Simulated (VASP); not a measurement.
# Hg (P6_3/mmc) in VASP: notebook

Hg is run at these levels: PBE+D3(BJ); tasks: single point.

All numbers are computed with VASP 6.6.1; they aren't measurements. Logs are shortened: lines on timing, memory, paths and dates and some standing lists are left out, and cuts for length are marked.

### Step 1. The cell of the first run

Symmetry: P6_3/mmc, No. 194, hexagonal system. Conventional cell: a = 3.349 Å, b = 3.349 Å, c = 5.721 Å, α = 90.00°, β = 90.00°, γ = 120.00°. Hg (site symmetry -6m2) has 12 Hg at 3.35 to 3.45 Å within 4.4 Å.

### Step 2. Single point, PBE+D3(BJ) (27.78 Å³/atom)

The input, INCAR:

```
  PREC = Accurate
  ENCUT = 520
  EDIFF = 1E-6
  ISMEAR = 0
  SIGMA = 0.15
  LREAL = F
  LASPH = T
  NELM = 60
  ALGO = Fast
  ISIF = 2
  LWAVE = F
  LCHARG = T
  GGA = PE
  IVDW = 12
  LELF = T
  LVHAR = T
  NBANDS = 19
```

The input, KPOINTS:

```
Automatic mesh
0
Gamma
  18 18 10
```

The input, POSCAR:

```
Hg
1.0
    3.3486035587      0.0000000000      0.0000000000
   -1.6743017794      2.8999757491      0.0000000000
    0.0000000000      0.0000000000      5.7214240405
Hg
2
Direct
    0.6666666667      0.3333333333      0.7500000000
    0.3333333333      0.6666666667      0.2500000000
```

Potentials or basis: VASP PAW PBE potentials, release 64 (Hg).

Command:

```
> cat potpaw_PBE.64/Hg/POTCAR > POTCAR
> mpirun -np 1 vasp_std > vasp.out
```

OUTCAR:

```text
PREC = Accurate
   ENCUT = 520
   EDIFF = 1E-6
   ISMEAR = 0
   LREAL = F
   LASPH = T
   NELM = 60
   ISIF = 2
   GGA = PE
   IVDW = 12
 IVDW          = 12

 ion  position               nearest neighbor table
   1  0.667  0.333  0.750-   2 3.45   2 3.45   2 3.45   2 3.45   2 3.45   2 3.45
   2  0.333  0.667  0.250-   1 3.45   1 3.45   1 3.45   1 3.45   1 3.45   1 3.45

  LATTYP: Found a hexagonal cell.
 ALAT       =     3.3486035587
 C/A-ratio  =     1.7086000000

  Lattice vectors:

 A1 = (   3.3486035587,   0.0000000000,   0.0000000000)
 A2 = (  -1.6743017794,   2.8999757491,   0.0000000000)
 A3 = (   0.0000000000,   0.0000000000,   5.7214240405)

Analysis of symmetry for initial positions (statically):
=====================================================================
 Subroutine PRICEL returns:
 Original cell was already a primitive cell.

 Routine SETGRP: Setting up the symmetry group for a
 hexagonal supercell.

 Subroutine GETGRP returns: Found 24 space group operations
 (whereof 12 operations were pure point group operations)
 out of a pool of 24 trial point group operations.

The static configuration has the point symmetry D_3d.
 The point group associated with its full space group is D_6h.

Analysis of symmetry for dynamics (positions and initial velocities):
=====================================================================
 Subroutine PRICEL returns:
 Original cell was already a primitive cell.

 Routine SETGRP: Setting up the symmetry group for a
 hexagonal supercell.

 Subroutine GETGRP returns: Found 24 space group operations
 (whereof 12 operations were pure point group operations)
 out of a pool of 24 trial point group operations.

The dynamic configuration has the point symmetry D_3d.
 The point group associated with its full space group is D_6h.

 Subroutine INISYM returns: Found 24 space group operations
 (whereof 12 operations are pure point group operations),
 and found     1 'primitive' translations

----------------------------------------------------------------------------------------

                                     Primitive cell

  volume of cell :      55.5600

  direct lattice vectors                    reciprocal lattice vectors
     3.348603559  0.000000000  0.000000000     0.298631947  0.172415235  0.000000000
    -1.674301779  2.899975749  0.000000000     0.000000000  0.344830470  0.000000000
     0.000000000  0.000000000  5.721424040     0.000000000  0.000000000  0.174781662

  length of vectors
     3.348603559  3.348603559  5.721424040     0.344830470  0.344830470  0.174781662

  position of ions in fractional coordinates (direct lattice)
     0.666666667  0.333333333  0.750000000
[... 80 lines left out ...]
   EDIFFG = 0.1E-04   stopping-criterion for IOM
   NSW    =      0    number of steps for IOM
   IBRION =     -1    ionic relax: 0-MD 1-quasi-New 2-CG
   NFREE  =      0    steps in history (QN), initial steepest desc. (CG)
   ISIF   =      2    stress and relaxation
   ISYM   =      2    0-nonsym 1-usesym 2-fastsym
   POTIM  = 0.5000    time-step for ionic-motion
   TEBEG  =    0.0;   TEEND  =   0.0 temperature during run
   PSTRESS=    0.0 pullay stress
   NELECT =      24.0000    total number of electrons
   NUPDOWN=      -1.0000    fix difference up-down
   EMIN   =  10.00;   EMAX   =-10.00  energy-range for DOS
   EFERMI =   0.00;   METHOD = LEGACY
   ISMEAR =     0;   SIGMA  =   0.15  broadening in eV -4-tet -1-fermi 0-gaus
   EFERMI_NEDOS =   21; number of points for ismear=-14 and -15
   IALGO  =     68    algorithm
   IMIX   =      4    mixing-type and parameters
     AMIX     =   0.40;   BMIX     =  1.00
     AMIX_MAG =   1.60;   BMIX_MAG =  1.00
  volume/ion in A,a.u.               =      27.78       187.47
  Fermi-wavevector in a.u.,A,eV,Ry     =   1.237536  2.338604 20.837258  1.531495
  Thomas-Fermi vector in A             =   2.372099
   LORBIT       =      0    0 simple, 1 ext, 2 COOP (PROOUT), +10 PAW based schemes
   GGA     = PE    functional components
   LHFCALC =     F    Hartree Fock is set to
   AEXX    =    0.0000 exact exchange contribution
   IVDW    =    12    specifies the selected vdW correction
   LEPSILON=     F    determine dielectric tensor
   LRPA    =     F    only Hartree local field effects (RPA)
 non-spin polarized calculation
 RMM-DIIS sequential band-by-band and
 Gauss-broadening in eV      SIGMA  =   0.15
  energy-cutoff  :      520.00
  volume of cell :       55.56
 maximum number of plane-waves:      1515
 NGX is ok and might be reduce to    28

 number of electron      24.0000000 magnetization

 Free energy of the ion-electron system (eV)
  ---------------------------------------------------
  ext. energy  EPLUGINS =         0.00000000
  ---------------------------------------------------
  free energy    TOTEN  =        -0.33742097 eV

  energy without entropy =       -0.33376234  energy(sigma->0) =       -0.33559166

 E-fermi :   1.1864     XC(G=0):  -9.9656

 val. band max:        1.1686204776   @ k =   0.1111   0.0556   0.0000
 cond. band min:       1.2003537677   @ k =   0.0000   0.0000   0.1000
 fundamental gap:      0.0317332901
 Fermi energy:         1.1863891487

 k-point     1 :       0.0000    0.0000    0.0000
  band No.  band energies     occupation
      1      -6.2458      2.00000
      2      -5.6772      2.00000
      3      -5.0553      2.00000
      4      -4.9246      2.00000
      5      -4.9246      2.00000
      6      -4.8472      2.00000
[... 505 lines left out ...]
      6      -4.7005      2.00000
[... 11 lines left out ...]
     18      11.2934      0.00000
     19      12.8908      0.00000

 [... further k-points ...]

------------------------ aborting loop because EDIFF is reached ----------------------------------------

 Edisp (eV)   -0.75448

 E8    (eV) :    -0.3429

  FORCE on cell =-STRESS in cart. coord.  units (eV):
  Direction    XX          YY          ZZ          XY          YZ          ZX
  --------------------------------------------------------------------------------------
  -------------------------------------------------------------------------------------
  Total      -0.14046    -0.14046    -0.55102     0.00000     0.00000     0.00000
  in kB      -4.05042    -4.05042   -15.88958     0.00000     0.00000     0.00000
  external pressure =       -8.00 kB  Pullay stress =        0.00 kB

 VOLUME and BASIS-vectors are now :
 -----------------------------------------------------------------------------
  energy-cutoff  :      520.00
  volume of cell :       55.56
      direct lattice vectors                 reciprocal lattice vectors
     3.348603559  0.000000000  0.000000000     0.298631947  0.172415235  0.000000000
    -1.674301779  2.899975749  0.000000000     0.000000000  0.344830470  0.000000000
     0.000000000  0.000000000  5.721424040     0.000000000  0.000000000  0.174781662

 POSITION                                       TOTAL-FORCE (eV/Angst)
 -----------------------------------------------------------------------------------
      1.67430      0.96666      4.29107        -0.000000      0.000000     -0.000000
     -0.00000      1.93332      1.43036         0.000000      0.000000      0.000000
 -----------------------------------------------------------------------------------
    total drift:                               -0.000000      0.000000     -0.000000

  FREE ENERGIE OF THE ION-ELECTRON SYSTEM (eV)
  ---------------------------------------------------
  free  energy   TOTEN  =        -1.0919042447 eV

  energy  without entropy=       -1.0882456132  energy(sigma->0) =       -1.09007493
```

OSZICAR:

```text
N       E                     dE             d eps       ncg     rms          rms(c)
DAV:   1     0.177116644514E+03    0.17712E+03   -0.12224E+04  8436   0.120E+03
DAV:   2     0.407332189220E+01   -0.17304E+03   -0.16491E+03  8826   0.308E+02
DAV:   3    -0.360520008286E+00   -0.44338E+01   -0.44176E+01  9668   0.536E+01
DAV:   4    -0.368376559888E+00   -0.78566E-02   -0.78555E-02  9148   0.224E+00
DAV:   5    -0.368389923766E+00   -0.13364E-04   -0.13364E-04  9353   0.876E-02    0.303E+00
RMM:   6    -0.338589408782E+00    0.29801E-01   -0.71130E-02  8476   0.219E+00    0.238E+00
RMM:   7    -0.337280944893E+00    0.13085E-02   -0.14594E-02  8753   0.806E-01    0.934E-01
RMM:   8    -0.337371040270E+00   -0.90095E-04   -0.19396E-03  8883   0.523E-01    0.533E-02
RMM:   9    -0.337407830379E+00   -0.36790E-04   -0.14696E-04  9206   0.101E-01    0.363E-02
RMM:  10    -0.337421334946E+00   -0.13505E-04   -0.39578E-05  9024   0.717E-02    0.773E-03
RMM:  11    -0.337420971204E+00    0.36374E-06   -0.21444E-06  6201   0.127E-02
   1 F= -.10919042E+01 E0= -.10900749E+01  d E =-.365863E-02
```

stdout:

```text
POSCAR found type information on POSCAR Hg
 POSCAR found :  1 types and       2 ions
 scaLAPACK will be used
 LDA part: xc-table for (Slater+PW92), standard interpolation
 POSCAR, INCAR and KPOINTS ok, starting setup
 FFT: planning ... GRIDC
 FFT: planning ... GRID_SOFT
 FFT: planning ... GRID
 WAVECAR not read
 entering main loop
```

It took 4.5 min on 1 thread of Intel Xeon 8259CL, shared host; peak memory 0.34 GiB.

What came out:

| Item | Value |
| --- | --- |
| Free energy | -1.0919 eV |
| Pressure | -0.8 GPa |
| Band gap on the k mesh | zero (bands 12 and 13 overlap by 0.75 eV) |
| Dispersion energy per atom | -0.377 eV |

Stress tensor (GPa, compression positive):
```
-0.41  0.00  0.00
 0.00 -0.41  0.00
 0.00  0.00 -1.59
```

Caveat: spin-orbit coupling is left out, which moves the levels of the heavy elements.

### Step 3. Single point, PBE+D3(BJ) (27.78 Å³/atom)

The input, INCAR:

```
  ALGO = Fast
  EDIFF = 1E-7
  ENCUT = 520
  GGA = PE
  ISIF = 2
  ISMEAR = 0
  IVDW = 12
  LASPH = True
  LCHARG = False
  LREAL = False
  LWAVE = False
  NBANDS = 19
  NELM = 80
  PREC = Accurate
  SIGMA = 0.15
```

The input, KPOINTS:

```
k-points
0
Gamma
  18 18 10
```

The input, POSCAR:

```
Hg
1.0
    3.4393302267      0.0000000000      0.0000000000
   -1.7196651134      2.9785473484      0.0000000000
    0.0000000000      0.0000000000      5.4235525476
Hg
2
Direct
    0.6666666667      0.3333333333      0.7500000000
    0.3333333333      0.6666666667      0.2500000000
```

Potentials or basis: VASP PAW PBE potentials, release 64 (Hg).

Command:

```
> cat potpaw_PBE.64/Hg/POTCAR > POTCAR
> mpirun -np 1 vasp_std > vasp.out
```

It took 4.7 min on 1 thread of Intel Xeon 8259CL, shared host; peak memory 0.33 GiB.

Results (log left out):

```
Free energy                : -1.1028 eV
Pressure                   : -0.8 GPa
Band gap on the k mesh     : zero (bands 12 and 13 overlap by 0.45 eV)
Dispersion energy per atom : -0.377 eV
```

Levels at points of the mesh, in eV from the Fermi level:
```tsv
k point	band 10	band 11	band 12	band 13	band 14	band 15
(0.00, 0.00, 0.00)	-5.37	-5.37	-1.20	-0.42	11.14	11.14
(0.50, 0.00, 0.00)	-5.27	-2.27	-1.71	2.65	3.43	4.24
(0.00, 0.00, 0.50)	-5.54	-5.54	-5.54	6.79	6.79	12.17
(0.50, 0.00, 0.50)	-5.32	-1.13	-1.13	0.27	0.27	8.54
```

Caveat: spin-orbit coupling is left out, which moves the levels of the heavy elements.

### Step 4. Single point, PBE+D3(BJ) (27.78 Å³/atom)

The input, INCAR:

```
ALGO = Fast
EDIFF = 1E-6
ENCUT = 520
GGA = PE
ISIF = 2
ISMEAR = 0
IVDW = 12
LASPH = T
LCHARG = F
LREAL = F
LWAVE = F
NBANDS = 19
NELM = 100
PREC = Accurate
SIGMA = 0.15
```

KPOINTS is that of step 3.

The input, POSCAR:

```
Hg
1.0
    3.3936917454      0.0000000000      0.0000000000
   -1.6968458727      2.9390232641      0.0000000000
    0.0000000000      0.0000000000      5.5704056309
Hg
2
Direct
    0.6666666667      0.3333333333      0.7500000000
    0.3333333333      0.6666666667      0.2500000000
```

Command:

```
> cat potpaw_PBE.64/Hg/POTCAR > POTCAR
> mpirun -np 1 vasp_std > vasp.out
```

Wall time 4.6 min (1 thread of Intel Xeon 8259CL, shared host); peak memory 0.33 GiB.

The run converged. Its results:

```
Free energy                : -1.1002 eV
Pressure                   : -0.8 GPa
Band gap on the k mesh     : zero (bands 12 and 13 overlap by 0.57 eV)
Dispersion energy per atom : -0.377 eV
```

Stress tensor (GPa, compression positive):
```
-0.61  0.00  0.00
 0.00 -0.61  0.00
 0.00  0.00 -1.20
```

Levels at points of the mesh, in eV from the Fermi level:
```csv
k point,band 8,band 9,band 10,band 11,band 12,band 13,band 14,band 15,band 16,band 17
"(0.00, 0.00, 0.00)",-5.84,-5.84,-5.37,-5.37,-1.57,-0.56,11.67,11.67,13.06,13.52
"(0.50, 0.00, 0.00)",-5.30,-5.30,-5.24,-2.07,-1.55,2.45,3.16,4.19,6.87,6.97
"(0.00, 0.00, 0.50)",-5.57,-5.53,-5.53,-5.53,-5.53,6.17,6.17,12.63,12.63,12.63
"(0.50, 0.00, 0.50)",-5.35,-5.26,-5.26,-1.01,-1.01,0.28,0.28,8.78,8.78,9.14
```

Caveat: spin-orbit coupling is left out, which moves the levels of the heavy elements.

### Step 5. Summary

| cell | further INCAR settings | gap on the mesh (eV) | pressure (GPa) |
| --- | --- | --- | --- |
| a = 3.349, b = 3.349, c = 5.721 Å, angles 90.0, 90.0, 120.0°, 2 atoms | ALGO = Fast; EDIFF = 1e-06; NBANDS = 19 | none | -0.8 |
| a = 3.439, b = 3.439, c = 5.424 Å, angles 90.0, 90.0, 120.0°, 2 atoms | ALGO = Fast; EDIFF = 1e-07; NBANDS = 19 | none | -0.8 |
| a = 3.394, b = 3.394, c = 5.570 Å, angles 90.0, 90.0, 120.0°, 2 atoms | ALGO = Fast; EDIFF = 1e-06; NBANDS = 19 | none | -0.8 |

Alike in all rows: task single point; level PBE+D3(BJ); potentials or basis VASP PAW PBE potentials, release 64 (Hg); no spin polarisation; k mesh 18 × 18 × 10; cutoff (eV) 520; smearing gaussian 0.15 eV.

Caveats: spin-orbit coupling is left out, which moves the levels of the heavy elements.

Total energies depend on the potentials used, so only differences within one code and one set of settings carry meaning.

The gap in the log of VASP goes by the Fermi energy; the results here count the filled bands.